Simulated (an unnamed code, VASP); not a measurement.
La3Pb in VASP and in the unnamed code

The input INCAR:

```
PREC = Accurate
ENCUT = 520
EDIFF = 1E-7
ISMEAR = 1
SIGMA = 0.1
LREAL = F
LASPH = T
NELM = 100
ALGO = Normal
ISIF = 2
LWAVE = F
LCHARG = F
GGA = CA
NBANDS = 32
```

Contents of KPOINTS:

```
Automatic mesh
0
Gamma
  3 3 3
```

Contents of POSCAR:

```
La3Pb
1.0
    5.1089100000      0.0397200000     -0.0183800000
    0.0397200000      5.0481200000      0.1118100000
   -0.0183800000      0.1118100000      5.0654100000
La Pb
3 1
Direct
    0.4755069950      0.5307662269      0.9932270214
    0.5172000000      0.9992900000      0.4976500000
    0.0268500000      0.4918600000      0.5118100000
    0.9739500000      0.0021900000      0.0210400000
```

Input for the unnamed code:

```yaml
crystal:
  lattice:
    - [5.10891, 0.03972, -0.01838]
    - [0.03972, 5.04812, 0.11181]
    - [-0.01838, 0.11181, 5.06541]
  atoms:
    - { symbol: La, position: [0.4755069949993008, 0.5307662268718883, 0.9932270213944263] }
    - { symbol: La, position: [0.5172, 0.99929, 0.49765] }
    - { symbol: La, position: [0.02685, 0.49186, 0.51181] }
    - { symbol: Pb, position: [0.97395, 0.00219, 0.02104] }
basis:
  ecutwfc: 540.0
  xc_grid: 2
kpoints:
  mp_grid:
    grid: [3, 3, 3]
hamiltonian:
  xc: lda
scf:
  convergence:
    dr2_threshold: 1.0e-09
  occupations:
    method: cold
output:
  forces: true
  stress: true
```

Alike in both runs: task single point; functional LDA; k mesh 3 × 3 × 3; no spin polarisation.

|  | VASP | unnamed code |
| --- | --- | --- |
| version | VASP 6.6.1 | unnamed code |
| potentials or method | VASP PAW LDA potentials, release 64 (La, Pb_d), cutoff 520 eV | plane waves, PAW |
| occupations | methfessel-paxton of order 1, width 0.1 eV | cold |
| valence electrons in the cell | 47 | 47 |

```csv
,VASP,unnamed code,unnamed code less VASP
pressure (GPa),-2.9,-2.8,+0.06
"traceless stress, the component that is largest in VASP (GPa)",-0.58,-0.62,-0.036
rms of the force components (eV/Å),0.246,0.251,+0.0053
```

LDA's correlation is that of Perdew and Zunger in VASP and of Perdew and Wang (1992) in the unnamed code. Atom by atom the forces differ by 0.008 eV/Å (rms over components). The unnamed code's warnings: stress scf threshold loose.

The k mesh is coarse, so the values compare programs but aren't converged. Neither program's run includes spin-orbit coupling.
